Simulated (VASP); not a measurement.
# HfAs3 (Fm-3m) in VASP: notebook

HfAs3 is run at these levels: PBE; tasks: single point, relaxation of cell and atoms.

Program: VASP 6.6.1. These are calculated values, not measurements. Logs are shortened: lines on timing, memory, paths and dates and some standing lists are left out, and cuts for length are marked.

### 1 The cell of the first run

It takes space group Fm-3m (No. 225, cubic). Conventional cell: a = 6.748 Å, b = 6.748 Å, c = 6.748 Å, α = 90.00°, β = 90.00°, γ = 90.00°. Hf (site symmetry m-3m) has 14 As at 2.92 to 3.37 Å within 3.8 Å. Within 3.8 Å of As (site symmetry m-3m) lie 8 As at 2.92 Å and 6 Hf at 3.37 Å. Within 3.8 Å of As (site symmetry -43m) lie 4 Hf at 2.92 Å and 10 As at 2.92 to 3.37 Å.

### 2 Single point, PBE

INCAR

```
PREC     = Accurate       # precision mode
ENCUT    = 500            # plane-wave cutoff, eV
EDIFF    = 1E-6           # SCF threshold, eV
ISMEAR   = 0              # smearing method
SIGMA    = 0.1            # smearing width, eV
LREAL    = False          # projectors in reciprocal space
LASPH    = True           # aspherical terms in the spheres
NELM     = 120            # most SCF steps
ALGO     = Normal         # electronic algorithm
ISIF     = 2              # what is computed and relaxed
LWAVE    = False          # write WAVECAR
LCHARG   = False          # write CHGCAR
GGA      = PE             # functional
NBANDS   = 20             # bands
GGA_COMPAT= False
```

KPOINTS

```
Automatic mesh
0
Gamma
  4 4 4
```

POSCAR

```
HfAs3
1.0
    0.0000000000      3.3739387384      3.3739387384
    3.3739387384      0.0000000000      3.3739387384
    3.3739387384      3.3739387384      0.0000000000
Hf As
1 3
Direct
    0.0000000000      0.0000000000      0.0000000000
    0.5000000000      0.5000000000      0.5000000000
    0.2500000000      0.2500000000      0.2500000000
    0.7500000000      0.7500000000      0.7500000000
```

Potentials or basis: VASP PAW PBE potentials, release 64 (Hf_pv, As).

Launch:

```sh
$ cat potpaw_PBE.64/Hf_pv/POTCAR potpaw_PBE.64/As/POTCAR > POTCAR
$ mpirun -np 1 vasp_std > vasp.out
```

OUTCAR:

```text
PREC = Accurate
   ENCUT = 500
   EDIFF = 1E-6
   ISMEAR = 0
   LREAL = False
   LASPH = True
   NELM = 120
   ISIF = 2
   GGA = PE

 ion  position               nearest neighbor table
   1  0.000  0.000  0.000-   3 2.92   4 2.92   4 2.92   4 2.92   4 2.92   3 2.92   3 2.92   3 2.92
                             2 3.37   2 3.37   2 3.37   2 3.37   2 3.37   2 3.37
   2  0.500  0.500  0.500-   1 3.37   1 3.37   1 3.37   1 3.37   1 3.37   1 3.37
   3  0.250  0.250  0.250-   1 2.92   1 2.92   1 2.92   1 2.92
   4  0.750  0.750  0.750-   1 2.92   1 2.92   1 2.92   1 2.92

  LATTYP: Found a face centered cubic cell.
 ALAT       =     6.7478774768

  Lattice vectors:

 A1 = (   0.0000000000,   3.3739387384,   3.3739387384)
 A2 = (   3.3739387384,   0.0000000000,   3.3739387384)
 A3 = (   3.3739387384,   3.3739387384,   0.0000000000)

Analysis of symmetry for initial positions (statically):
=====================================================================
 Subroutine PRICEL returns:
 Original cell was already a primitive cell.

 Routine SETGRP: Setting up the symmetry group for a
 face centered cubic supercell.

 Subroutine GETGRP returns: Found 48 space group operations
 (whereof 48 operations were pure point group operations)
 out of a pool of 48 trial point group operations.

The static configuration has the point symmetry O_h .

Analysis of symmetry for dynamics (positions and initial velocities):
=====================================================================
 Subroutine PRICEL returns:
 Original cell was already a primitive cell.

 Routine SETGRP: Setting up the symmetry group for a
 face centered cubic supercell.

 Subroutine GETGRP returns: Found 48 space group operations
 (whereof 48 operations were pure point group operations)
 out of a pool of 48 trial point group operations.

The dynamic configuration has the point symmetry O_h .

 Subroutine INISYM returns: Found 48 space group operations
 (whereof 48 operations are pure point group operations),
 and found     1 'primitive' translations

----------------------------------------------------------------------------------------

                                     Primitive cell

  volume of cell :      76.8142

  direct lattice vectors                    reciprocal lattice vectors
[... 71 lines left out ...]
   LASPH  =      T    aspherical Exc in radial PAW
   ENCUT  =  500.0 eV  36.75 Ry    6.06 a.u.   8.70  8.70  8.70*2*pi/ulx,y,z
   NELM   =    120;   NELMIN=  2; NELMDL= -5     # of ELM steps
   EDIFF  = 0.1E-05   stopping-criterion for ELM
   LREAL  =      F    real-space projection
   EDIFFG = 0.1E-04   stopping-criterion for IOM
   NSW    =      0    number of steps for IOM
   IBRION =     -1    ionic relax: 0-MD 1-quasi-New 2-CG
   NFREE  =      0    steps in history (QN), initial steepest desc. (CG)
   ISIF   =      2    stress and relaxation
   ISYM   =      2    0-nonsym 1-usesym 2-fastsym
   POTIM  = 0.5000    time-step for ionic-motion
   TEBEG  =    0.0;   TEEND  =   0.0 temperature during run
   PSTRESS=    0.0 pullay stress
   NELECT =      25.0000    total number of electrons
   NUPDOWN=      -1.0000    fix difference up-down
   EMIN   =  10.00;   EMAX   =-10.00  energy-range for DOS
   EFERMI =   0.00;   METHOD = LEGACY
   ISMEAR =     0;   SIGMA  =   0.10  broadening in eV -4-tet -1-fermi 0-gaus
   EFERMI_NEDOS =   21; number of points for ismear=-14 and -15
   IALGO  =     38    algorithm
   IMIX   =      4    mixing-type and parameters
     AMIX     =   0.40;   BMIX     =  1.00
     AMIX_MAG =   1.60;   BMIX_MAG =  1.00
  volume/ion in A,a.u.               =      19.20       129.59
  Fermi-wavevector in a.u.,A,eV,Ry     =   1.126093  2.128007 17.253354  1.268086
  Thomas-Fermi vector in A             =   2.262773
   LORBIT       =      0    0 simple, 1 ext, 2 COOP (PROOUT), +10 PAW based schemes
   GGA     = PE    functional components
   LHFCALC =     F    Hartree Fock is set to
   AEXX    =    0.0000 exact exchange contribution
   IVDW    =     0    specifies the selected vdW correction
   LEPSILON=     F    determine dielectric tensor
   LRPA    =     F    only Hartree local field effects (RPA)
 non-spin polarized calculation
 Gauss-broadening in eV      SIGMA  =   0.10
  energy-cutoff  :      500.00
  volume of cell :       76.81
 maximum number of plane-waves:      1964
 NGX is ok and might be reduce to    36
   NGX = 17   NGY = 17   NGZ = 17

 number of electron      25.0000002 magnetization

 Free energy of the ion-electron system (eV)
  ---------------------------------------------------
  ext. energy  EPLUGINS =         0.00000000
  ---------------------------------------------------
  free energy    TOTEN  =       -23.71495452 eV

  energy without entropy =      -23.67912908  energy(sigma->0) =      -23.69704180

 E-fermi :   6.5258     XC(G=0): -11.0472

 val. band max:        6.4830854409   @ k =  -0.2500   0.2500   0.0000
 cond. band min:       6.5749197222   @ k =   0.2500   0.0000   0.0000
 fundamental gap:      0.0918342813
 Fermi energy:         6.5258239350

 k-point     1 :       0.0000    0.0000    0.0000
  band No.  band energies     occupation
      1     -24.8285      2.00000
      2     -24.8285      2.00000
      3     -24.8285      2.00000
      4      -7.8911      2.00000
      5      -2.5246      2.00000
      6      -1.3544      2.00000
[... 173 lines left out ...]
     19      10.7000      0.00000
     20      11.2114      0.00000

------------------------ aborting loop because EDIFF is reached ----------------------------------------

  FORCE on cell =-STRESS in cart. coord.  units (eV):
  Direction    XX          YY          ZZ          XY          YZ          ZX
  --------------------------------------------------------------------------------------
  -------------------------------------------------------------------------------------
  Total       -0.1537115     -0.1537115     -0.1537115      0.0000000     -0.0000000      0.0000000
  in kB       -3.2060873     -3.2060873     -3.2060873      0.0000000     -0.0000000      0.0000000
  external PRESSURE =      -3.2060873 kB  Pullay stress =       0.0000000 kB

 VOLUME and BASIS-vectors are now :
 -----------------------------------------------------------------------------
  energy-cutoff  :      500.00
  volume of cell :       76.81
      direct lattice vectors                 reciprocal lattice vectors
     0.000000000  3.373938738  3.373938738    -0.148194748  0.148194748  0.148194748
     3.373938738  0.000000000  3.373938738     0.148194748 -0.148194748  0.148194748
     3.373938738  3.373938738  0.000000000     0.148194748  0.148194748 -0.148194748

 POSITION                                       TOTAL-FORCE (eV/Angst)
 -----------------------------------------------------------------------------------
      0.00000      0.00000      0.00000        -0.000000     -0.000000     -0.000000
      3.37394      3.37394      3.37394        -0.000000     -0.000000     -0.000000
      1.68697      1.68697      1.68697         0.000000      0.000000     -0.000000
      5.06091      5.06091      5.06091        -0.000000     -0.000000      0.000000
 -----------------------------------------------------------------------------------
    total drift:                               -0.000000      0.000000      0.000000

  FREE ENERGIE OF THE ION-ELECTRON SYSTEM (eV)
  ---------------------------------------------------
  free  energy   TOTEN  =       -23.7149545213 eV

  energy  without entropy=      -23.6791290758  energy(sigma->0) =      -23.69704180
```

OSZICAR:

```text
N       E                     dE             d eps       ncg     rms          rms(c)
DAV:   1     0.798332207720E+02    0.79833E+02   -0.11186E+04   320   0.105E+03
DAV:   2    -0.198406221299E+02   -0.99674E+02   -0.97196E+02   412   0.211E+02
DAV:   3    -0.247256916340E+02   -0.48851E+01   -0.47827E+01   384   0.370E+01
DAV:   4    -0.247787241724E+02   -0.53033E-01   -0.52625E-01   416   0.432E+00
DAV:   5    -0.247793252051E+02   -0.60103E-03   -0.60060E-03   396   0.330E-01    0.323E+01
DAV:   6    -0.237460285166E+02    0.10333E+01   -0.29046E+00   348   0.718E+00    0.222E+01
DAV:   7    -0.237264867402E+02    0.19542E-01   -0.29654E-01   392   0.266E+00    0.738E+00
DAV:   8    -0.237158883860E+02    0.10598E-01   -0.62675E-02   380   0.127E+00    0.829E-01
DAV:   9    -0.237150413631E+02    0.84702E-03   -0.66029E-03   372   0.380E-01    0.322E-01
DAV:  10    -0.237149898704E+02    0.51493E-04   -0.77506E-04   388   0.154E-01    0.321E-01
DAV:  11    -0.237149549337E+02    0.34937E-04   -0.87529E-05   404   0.474E-02    0.166E-02
DAV:  12    -0.237149554553E+02   -0.52166E-06   -0.11246E-05   360   0.164E-02    0.241E-02
DAV:  13    -0.237149545213E+02    0.93404E-06   -0.12455E-06   240   0.575E-03
   1 F= -.23714955E+02 E0= -.23697042E+02  d E =-.358254E-01
```

stdout:

```text
POSCAR found type information on POSCAR HfAs
 POSCAR found :  2 types and       4 ions
 scaLAPACK will be used
 LDA part: xc-table for (Slater+PW92), standard interpolation
 POSCAR, INCAR and KPOINTS ok, starting setup
 FFT: planning ... GRIDC
 FFT: planning ... GRID_SOFT
 FFT: planning ... GRID
 WAVECAR not read
 entering main loop
```

Wall time 21 s (1 thread of Intel Xeon 8481C, shared host); peak memory 0.2 GiB.

What came out:

```yaml
Free_energy: -23.7150 eV
Pressure: -0.3 GPa
Band_gap_on_the_k_mesh: zero (an odd number of electrons rules out a gap without spin polarisation)
```

Caveat: the k points lie up to 0.40 Å⁻¹ apart, too coarse for converged energies and pressures of a metal; spin-orbit coupling is left out, which moves the levels of the heavy elements; an odd number of electrons without spin polarisation forces a metal; a magnetic or distorted state may lie lower.

### 3 Relaxation of cell and atoms, PBE

INCAR

```
  PREC = Accurate
  ENCUT = 500
  EDIFF = 1E-7
  ISMEAR = 0
  SIGMA = 0.1
  LREAL = F
  LASPH = T
  NELM = 120
  ALGO = Normal
  ISIF = 3
  LWAVE = F
  LCHARG = F
  GGA = PE
  IBRION = 2
  NSW = 100
  EDIFFG = -0.01
  GGA_COMPAT = F
  NELMIN = 4
```

KPOINTS

```
Automatic mesh
0
Gamma
  12 12 12
```

POSCAR is that of step 2.

Potentials or basis: VASP PAW PBE potentials, release 64 (Hf_pv, As).

Launch:

```sh
$ cat potpaw_PBE.64/Hf_pv/POTCAR potpaw_PBE.64/As/POTCAR > POTCAR
$ mpirun -np 1 vasp_std > vasp.out
```

Run time: 79 s. Hardware: 1 thread of Intel Xeon 8481C, shared host; peak memory 0.26 GiB.

The run converged. Its results:

| Item | Value |
| --- | --- |
| Free energy | -23.7047 eV |
| Pressure after relaxing | 0.0 GPa |
| Band gap on the k mesh | zero (an odd number of electrons rules out a gap without spin polarisation) |

Final structure:
```xyz
4
Lattice="0.0000 3.3739 3.3739 3.3739 0.0000 3.3739 3.3739 3.3739 0.0000" Properties=species:S:1:pos:R:3 pbc="T T T"
Hf    0.0000    0.0000    0.0000
As    3.3739    3.3739    3.3739
As    1.6870    1.6870    1.6870
As    5.0609    5.0609    5.0609
```

Levels at points of the mesh, in eV from the Fermi level:
```tsv
k point	band 11	band 12	band 13	band 14	band 15	band 16
(0.00, 0.00, 0.00)	-2.89	-2.89	-0.01	-0.01	1.03	1.03
(0.50, 0.00, 0.00)	-2.28	-0.44	-0.44	0.19	1.98	3.25
(0.50, 0.50, 0.00)	-0.81	0.30	1.04	1.24	1.88	2.55
```

Caveat: the relaxation stopped at its first step, so nothing moved; spin-orbit coupling is left out, which moves the levels of the heavy elements; an odd number of electrons without spin polarisation forces a metal; a magnetic or distorted state may lie lower.

The gap in the log of VASP goes by the Fermi energy; the results here count the filled bands.